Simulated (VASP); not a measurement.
# Cu in VASP: single point with PBE+U

Aim: the single point of Cu with PBE+U.

Program: VASP 6.6.1. These are calculated values, not measurements. Logs are shortened: lines on timing, memory, paths and dates and some standing lists are left out, and cuts for length are marked.

## (1) The cell of the first run

The cell holds a sublattice, 2 atoms: a = 3.182 Å, b = 5.896 Å, c = 4.624 Å, α = 90.00°, β = 90.00°, γ = 90.00°.

## (2) Single point, PBE+U, collinear spin

File INCAR:

```
ALGO = Normal
EDIFF = 1E-6
ENCUT = 520
GGA = PE
GGA_COMPAT = False
ISIF = 2
ISMEAR = 0
ISPIN = 2
LASPH = True
LCHARG = False
LDAU = True
LDAUJ = 0
LDAUL = 2
LDAUPRINT = 1
LDAUTYPE = 2
LDAUU = 4
LMAXMIX = 4
LORBIT = 11
LREAL = False
LWAVE = False
MAGMOM = 1 1
NBANDS = 22
NELM = 200
PREC = Accurate
SIGMA = 0.1
```

File KPOINTS:

```
k-points
0
Gamma
  8 4 6
```

File POSCAR:

```
Cu
1.0
    3.1819910000      0.0000000000      0.0000000000
    0.0000000000      5.8962750000      0.0000000000
    0.0000000000      0.0000000000      4.6240710000
Cu
2
Direct
    0.0000000000      0.2064640000      0.6761160000
    0.5000000000      0.7935360000      0.1761160000
```

Potentials or basis: VASP PAW PBE potentials, release 64 (Cu).

Launch:

```
$ cat potpaw_PBE.64/Cu/POTCAR > POTCAR
$ mpirun -np 1 vasp_std > vasp.out
```

OUTCAR:

```text
EDIFF = 1E-6
   ENCUT = 520
   GGA = PE
   ISIF = 2
   ISMEAR = 0
   ISPIN = 2
   LASPH = True
   LORBIT = 11
   LREAL = False
   NELM = 200
   PREC = Accurate

 ion  position               nearest neighbor table
   1  0.000  0.206  0.676-
   2  0.500  0.794  0.176-

  LATTYP: Found a simple orthorhombic cell.
 ALAT       =     3.1819910000
 B/A-ratio  =     1.4532005276
 C/A-ratio  =     1.8530143548

  Lattice vectors:

 A1 = (  -3.1819910000,   0.0000000000,   0.0000000000)
 A2 = (   0.0000000000,   0.0000000000,   4.6240710000)
 A3 = (   0.0000000000,   5.8962750000,   0.0000000000)

Analysis of symmetry for initial positions (statically):
=====================================================================
 Subroutine PRICEL returns:
 Original cell was already a primitive cell.

 Routine SETGRP: Setting up the symmetry group for a
 simple orthorhombic supercell.

 Subroutine GETGRP returns: Found  8 space group operations
 (whereof  2 operations were pure point group operations)
 out of a pool of  8 trial point group operations.

The static configuration has the point symmetry C_1h.
 The point group associated with its full space group is D_2h.

Analysis of symmetry for dynamics (positions and initial velocities):
=====================================================================
 Subroutine PRICEL returns:
 Original cell was already a primitive cell.

 Routine SETGRP: Setting up the symmetry group for a
 simple orthorhombic supercell.

 Subroutine GETGRP returns: Found  8 space group operations
 (whereof  2 operations were pure point group operations)
 out of a pool of  8 trial point group operations.

The dynamic configuration has the point symmetry C_1h.
 The point group associated with its full space group is D_2h.

Analysis of structural, dynamic, and magnetic symmetry:
=====================================================================
 Subroutine PRICEL returns:
[... 211 lines left out ...]
  o =  0.9405  v =  0.0000 -0.0000  0.4667  0.0000 -0.8844  0.0000  0.0000  0.0000  0.0000  0.0000      0.0000  0.0000  0.0000  0.0000  0.0000  0.0000  0.0000  0.0000  0.0000  0.0000
  o =  0.9502  v =  1.0000  0.0000  0.0000  0.0000  0.0000  0.0000  0.0000  0.0000  0.0000  0.0000      0.0000  0.0000  0.0000  0.0000  0.0000  0.0000  0.0000  0.0000  0.0000  0.0000
  o =  0.9502  v =  0.0000  0.0000  0.0000  0.0000  0.0000  1.0000  0.0000  0.0000  0.0000  0.0000      0.0000  0.0000  0.0000  0.0000  0.0000  0.0000  0.0000  0.0000  0.0000  0.0000
  o =  0.9509  v =  0.0000 -0.0000  0.0000  1.0000  0.0000  0.0000  0.0000  0.0000  0.0000  0.0000      0.0000  0.0000  0.0000  0.0000  0.0000  0.0000  0.0000  0.0000  0.0000  0.0000
  o =  0.9509  v =  0.0000  0.0000  0.0000  0.0000  0.0000  0.0000  0.0000 -0.0000 -1.0000 -0.0000      0.0000  0.0000  0.0000  0.0000  0.0000  0.0000  0.0000  0.0000  0.0000  0.0000
  o =  0.9511  v =  0.0000 -1.0000  0.0000 -0.0000  0.0000  0.0000  0.0000  0.0000  0.0000  0.0000      0.0000  0.0000  0.0000  0.0000  0.0000  0.0000  0.0000  0.0000  0.0000  0.0000
  o =  0.9511  v =  0.0000  0.0000  0.0000  0.0000  0.0000  0.0000 -1.0000  0.0000 -0.0000  0.0000      0.0000  0.0000  0.0000  0.0000  0.0000  0.0000  0.0000  0.0000  0.0000  0.0000
  o =  0.9546  v =  0.0000  0.0000  0.8844 -0.0000  0.4667  0.0000  0.0000  0.0000  0.0000  0.0000      0.0000  0.0000  0.0000  0.0000  0.0000  0.0000  0.0000  0.0000  0.0000  0.0000
  o =  0.9546  v =  0.0000  0.0000  0.0000  0.0000  0.0000  0.0000 -0.0000 -0.8846  0.0000 -0.4664      0.0000  0.0000  0.0000  0.0000  0.0000  0.0000  0.0000  0.0000  0.0000  0.0000

 number of electron      22.0000030 magnetization       0.0001554

 Free energy of the ion-electron system (eV)
  ---------------------------------------------------
  ext. energy  EPLUGINS =         0.00000000
  ---------------------------------------------------
  free energy    TOTEN  =        -0.72867469 eV

  energy without entropy =       -0.71959229  energy(sigma->0) =       -0.72413349

 E-fermi :  -1.2860     XC(G=0):  -6.5475

 val. band max:       -1.3013046191   @ k =   0.3750   0.5000   0.0000
 cond. band min:      -1.2349449140   @ k =   0.1250   0.2500   0.3333
 fundamental gap:      0.0663597051
 Fermi energy:        -1.2859714291

 spin component 1

 k-point     1 :       0.0000    0.0000    0.0000
  band No.  band energies     occupation
      1      -4.2064      1.00000
      2      -3.5449      1.00000
      3      -3.3168      1.00000
      4      -3.3090      1.00000
      5      -3.2721      1.00000
      6      -3.0978      1.00000
[... 1193 lines left out ...]
     21      10.2610      0.00000
     22      10.4982      0.00000

 [... further k-points ...]

------------------------ aborting loop because EDIFF is reached ----------------------------------------

  FORCE on cell =-STRESS in cart. coord.  units (eV):
  Direction    XX          YY          ZZ          XY          YZ          ZX
  --------------------------------------------------------------------------------------
  -------------------------------------------------------------------------------------
  Total       -4.2933597     -2.2260401     -1.9572885      0.0000000      0.0000000      0.0000000
  in kB      -79.2878578    -41.1095189    -36.1463336      0.0000000      0.0000000      0.0000000
  external PRESSURE =     -52.1812368 kB  Pullay stress =       0.0000000 kB

 VOLUME and BASIS-vectors are now :
 -----------------------------------------------------------------------------
  energy-cutoff  :      520.00
  volume of cell :       86.76
      direct lattice vectors                 reciprocal lattice vectors
     3.181991000  0.000000000  0.000000000     0.314268645  0.000000000  0.000000000
     0.000000000  5.896275000  0.000000000     0.000000000  0.169598603  0.000000000
     0.000000000  0.000000000  4.624071000     0.000000000  0.000000000  0.216259655

 POSITION                                       TOTAL-FORCE (eV/Angst)
 -----------------------------------------------------------------------------------
      0.00000      1.21737      3.12641        -0.000000     -0.374757      0.000000
      1.59100      4.67891      0.81437         0.000000      0.374757      0.000000
 -----------------------------------------------------------------------------------
    total drift:                                0.000000     -0.000000      0.000398

  FREE ENERGIE OF THE ION-ELECTRON SYSTEM (eV)
  ---------------------------------------------------
  free  energy   TOTEN  =        -0.7286746939 eV

  energy  without entropy=       -0.7195922927  energy(sigma->0) =       -0.72413349

 total charge

# of ion       s       p       d       tot
------------------------------------------
    1        0.296   0.028   9.474   9.798
    2        0.296   0.028   9.474   9.798
--------------------------------------------------
tot          0.593   0.056  18.948  19.596

 magnetization (x)

# of ion       s       p       d       tot
------------------------------------------
    1        0.000   0.000   0.000   0.000
    2        0.000   0.000   0.000   0.000
--------------------------------------------------
tot          0.000   0.000   0.000   0.000
```

stdout:

```text
POSCAR found type information on POSCAR Cu
 POSCAR found :  1 types and       2 ions
 scaLAPACK will be used
 LDA part: xc-table for (Slater+PW92), standard interpolation
 POSCAR, INCAR and KPOINTS ok, starting setup
 FFT: planning ... GRIDC
 FFT: planning ... GRID_SOFT
 FFT: planning ... GRID
 WAVECAR not read
 entering main loop
```

It took 3.4 min on 1 thread of Oxide Virtual Turin-like, shared host; peak memory 0.29 GiB.

Results:

```
Free energy                                           : -0.7287 eV
Pressure                                              : -5.2 GPa
Largest force                                         : 0.375 eV/Å
Band gap on the k mesh                                : zero (filled and empty bands overlap)
Net moment                                            : 0.00 μB per cell
Valence electrons inside the program's atomic spheres : Cu 9.80
```

Forces in eV/Å, atoms in the order of the input:
```
Cu   0.000 -0.375  0.000
Cu   0.000  0.375  0.000
```

Levels at points of the mesh, in eV from the Fermi level:
Spin up:
```tsv
k point	band 7	band 8	band 9	band 10	band 11	band 12	band 13	band 14	band 15	band 16
(0.00, 0.00, 0.00)	-1.76	-1.75	-1.74	-1.70	-1.70	0.87	2.32	4.25	6.39	7.92
(0.50, 0.00, 0.00)	-1.79	-1.79	-1.69	-1.69	1.09	1.09	4.42	4.42	6.31	6.31
(0.00, 0.50, 0.00)	-1.75	-1.75	-1.74	-1.71	-1.70	-1.10	4.94	5.44	5.51	6.13
(0.50, 0.50, 0.00)	-1.77	-1.77	-1.64	-1.64	1.70	1.70	2.66	2.66	8.27	8.27
(0.00, 0.00, 0.50)	-1.76	-1.76	-1.70	-1.70	-1.03	-1.03	3.53	3.53	4.51	4.51
(0.50, 0.00, 0.50)	-1.78	-1.78	-1.61	-1.61	2.53	2.53	2.73	2.73	6.86	6.86
(0.00, 0.50, 0.50)	-1.77	-1.77	-1.69	-1.69	-0.56	-0.56	1.43	1.43	8.43	8.43
(0.50, 0.50, 0.50)	-1.81	-1.81	-1.62	-1.62	2.71	2.71	3.19	3.19	5.27	5.27
```
Spin down:
| k point | band 9 | band 10 | band 11 | band 12 | band 13 | band 14 |
| --- | --- | --- | --- | --- | --- | --- |
| (0.00, 0.00, 0.00) | -1.74 | -1.70 | -1.70 | 0.87 | 2.32 | 4.25 |
| (0.50, 0.00, 0.00) | -1.69 | -1.69 | 1.09 | 1.09 | 4.42 | 4.42 |
| (0.00, 0.50, 0.00) | -1.74 | -1.71 | -1.70 | -1.10 | 4.94 | 5.44 |
| (0.50, 0.50, 0.00) | -1.64 | -1.64 | 1.70 | 1.70 | 2.66 | 2.66 |
| (0.00, 0.00, 0.50) | -1.70 | -1.70 | -1.03 | -1.03 | 3.53 | 3.53 |
| (0.50, 0.00, 0.50) | -1.61 | -1.61 | 2.53 | 2.53 | 2.73 | 2.73 |
| (0.00, 0.50, 0.50) | -1.69 | -1.69 | -0.56 | -0.56 | 1.43 | 1.43 |
| (0.50, 0.50, 0.50) | -1.62 | -1.62 | 2.71 | 2.71 | 3.19 | 3.19 |

Eigenvalues of the final occupation matrices:
```tsv
site	spin	trace	eigenvalues
site 1 d	1	4.75	0.94 0.95 0.95 0.95 0.95
site 1 d	2	4.75	0.94 0.95 0.95 0.95 0.95
site 2 d	1	4.75	0.94 0.95 0.95 0.95 0.95
site 2 d	2	4.75	0.94 0.95 0.95 0.95 0.95
```

Caveat: the U is typed as a test and isn't derived for this compound.

The gap in the log of VASP goes by the Fermi energy; the results here count the filled bands.